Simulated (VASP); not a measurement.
## AlN: single point with PBE

AlN:

```
Al N
1.0
     1.51418    0.87421    5.16962
    -1.51418    0.87421    5.16962
     0.00000   -1.74842    5.16962
Al N
2 2
Direct
  0.32260 0.32260 0.32260
  0.49060 0.49060 0.49060
  0.61099 0.61099 0.61099
  0.10615 0.10615 0.10615
```

The cell was generated, and may not be a known phase.

```yaml
Program: VASP 6.6.1
Task: single point
Functional: PBE
Potentials_or_basis: VASP PAW PBE potentials, release 64 (Al, N)
Cutoff: 520 eV
k_mesh: 6 × 6 × 6
Occupations: gaussian, width 0.1 eV
Spin: no spin polarisation
```

The pressure is -0.2 GPa, the largest force is 0.010 eV/Å and the band gap on the k mesh is 2.78 eV (least direct gap 3.19 eV).

Forces on the atoms (eV/Å):
```
Al   0.000  0.000 -0.010
Al   0.000  0.000 -0.004
N    0.000  0.000  0.005
N    0.000  0.000  0.009
```

Stress tensor (GPa, compression positive):
```
-0.13  0.00  0.00
 0.00 -0.13  0.00
 0.00  0.00 -0.22
```

Levels at points of the mesh, in eV from the valence-band top:
```tsv
k point	band 4	band 5	band 6	band 7	band 8	band 9	band 10	band 11	band 12	band 13
(0.00, 0.00, 0.00)	-0.51	-0.51	-0.15	0.00	0.00	3.42	6.79	9.47	11.08	11.08
(0.50, 0.00, 0.00)	-5.12	-2.89	-2.14	-1.38	-1.23	4.49	6.70	7.84	9.36	10.68
(0.50, 0.50, 0.00)	-5.34	-2.17	-1.84	-0.67	-0.41	2.78	5.75	7.65	9.05	10.77
(0.50, 0.50, 0.50)	-3.40	-0.36	-0.36	-0.17	-0.17	5.42	6.67	9.55	10.22	11.98
```

Wall time 39 s on 1 thread of Intel(R) Xeon(R) 6975P-C (Granite Rapids), on a shared host, peak memory 0.23 GiB.

A k mesh can miss the band edges.
